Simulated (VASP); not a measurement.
**Al16PH3: single point with LDA**

Al16PH3, a slab with vacuum:

```
Al P H
1.0
     5.72757    0.00000    0.00000
     0.00000    5.72757    0.00000
     0.00000    0.00000   17.07500
Al P H
16 1 3
Cartesian
  1.4319 1.4319 1.0000
  4.2957 1.4319 1.0000
  1.4319 4.2957 1.0000
  4.2957 4.2957 1.0000
  0.0060 -0.0135 2.9471
  2.8671 -0.0141 2.9442
  0.0061 2.8749 2.9477
  2.8674 2.8752 2.9447
  1.4384 1.4308 4.9342
  4.3379 1.4310 4.9346
  1.4123 4.2948 5.0091
  4.3553 4.2948 5.0039
  0.0262 0.0955 6.9356
  2.8947 0.0084 6.8328
  0.0248 2.7600 6.9325
  2.8938 2.8533 6.8306
  0.0244 4.2884 8.7544
  0.0814 7.1552 8.0246
  1.1437 4.2783 9.6385
  -1.0797 4.2822 9.6560
```

```json
{
  "Program": "VASP 6.6.1",
  "Task": "single point",
  "Functional": "LDA",
  "Potentials or basis": "VASP PAW LDA potentials, release 64 (Al, P, H)",
  "Cutoff": "400 eV",
  "k mesh": "3 × 3 × 1",
  "Occupations": "gaussian, width 0.15 eV",
  "Spin": "no spin polarisation"
}
```

```
Largest force          : 0.089 eV/Å
Band gap on the k mesh : 0.01 eV (least direct gap 0.12 eV)
```

Forces in eV/Å, atoms in the order of the input:
```
Al   0.023  0.000  0.043
Al  -0.023  0.000  0.041
Al  -0.057 -0.003 -0.059
Al   0.064 -0.004 -0.062
Al   0.000  0.000  0.015
Al   0.002  0.000  0.010
Al   0.000  0.003  0.012
Al   0.001  0.003  0.007
Al  -0.005 -0.004 -0.007
Al   0.002 -0.005 -0.006
Al  -0.002  0.002 -0.010
Al   0.002  0.002 -0.006
Al  -0.003 -0.009 -0.011
Al   0.001  0.000  0.003
Al  -0.002  0.007 -0.006
Al   0.002 -0.001  0.008
P    0.006  0.001  0.037
H   -0.001  0.002  0.013
H   -0.016  0.004 -0.012
H    0.006  0.002 -0.009
```

Levels at points of the mesh, in eV from the valence-band top:
```tsv
k point	band 24	band 25	band 26	band 27	band 28	band 29	band 30	band 31	band 32	band 33
(0.00, 0.00, 0.00)	-1.39	-1.27	-1.22	-1.08	-0.81	0.01	0.03	0.15	0.54	0.79
```

Run time: 2.9 min on 1 thread of Intel Xeon 8481C, on a shared host, peak memory 0.36 GiB.

Caveat: the smearing spreads over this small gap; there is no dipole correction, which matters where the two faces differ.
